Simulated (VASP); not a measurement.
Crystal: MnCrSe3.

```
Mn Cr Se
1.0
     4.54609    0.00000    0.00000
     0.00000    4.54609    0.00000
     0.00000    0.00000    4.54609
Mn Cr Se
1 1 3
Direct
  0.50000 0.50000 0.50000
  0.00000 0.00000 0.00000
  0.50000 0.00000 0.00000
  0.00000 0.50000 0.00000
  0.00000 0.00000 0.50000
```

The cell was built from a structure type or drawn by symmetry, and may not be a known phase.

* Program: VASP 6.6.1
* Task: relaxation of cell and atoms
* Functional: PBE
* Potentials or basis: VASP PAW PBE potentials, release 64 (Mn_pv, Cr_pv, Se)
* Cutoff: 500 eV
* k mesh: 4 × 4 × 4
* Occupations: gaussian, width 0.1 eV
* Spin: collinear spin, ferromagnetic start
* Starting moments: [-4.0, -3.0, 0.0, 0.0, 0.0] μB

At the start: pressure 16.2 GPa; volume 18.79 Å³/atom.

**Question.** How do energy, volume and symmetry change on relaxing?

**Answer.** Over 5 steps the energy falls by 54.1 meV/atom and the volume is 21.57 Å³/atom (+14.8 %); space group Pm-3m (No. 221, to 0.1 Å) before and after; moment 5.02 μB per cell.

The path:
```tsv
step	energy change (eV)	largest force (eV/Å)	pressure (GPa)	volume (Å³)
1	0.0000	0.0000	16.23	93.95
2	0.0760	0.0000	-6.77	122.29
3	-0.2521	0.0000	2.08	104.87
4	-0.2699	0.0000	-0.35	108.36
5	-0.2706	0.0000	-0.03	107.83
```

Final structure:
```xyz
5
Lattice="4.7597 0.0000 0.0000 0.0000 4.7597 0.0000 0.0000 0.0000 4.7597" Properties=species:S:1:pos:R:3 pbc="T T T"
Mn    2.3799    2.3799    2.3799
Cr    0.0000    0.0000    0.0000
Se    2.3799    0.0000    0.0000
Se    0.0000    2.3799    0.0000
Se    0.0000    0.0000    2.3799
```

Caveat: the highest band is partly filled, so the run has too few bands; only a ferromagnetic start was run, and an antiferromagnetic order may lie lower in energy.

Time and hardware: the PBE cell relaxation behind this (5 atoms in its input) took 15 min of wall time on one MPI rank of AMD EPYC 7R13. Command: `mpirun -np 1 vasp_std > vasp.out`. The host was shared with other jobs, which can slow a run.
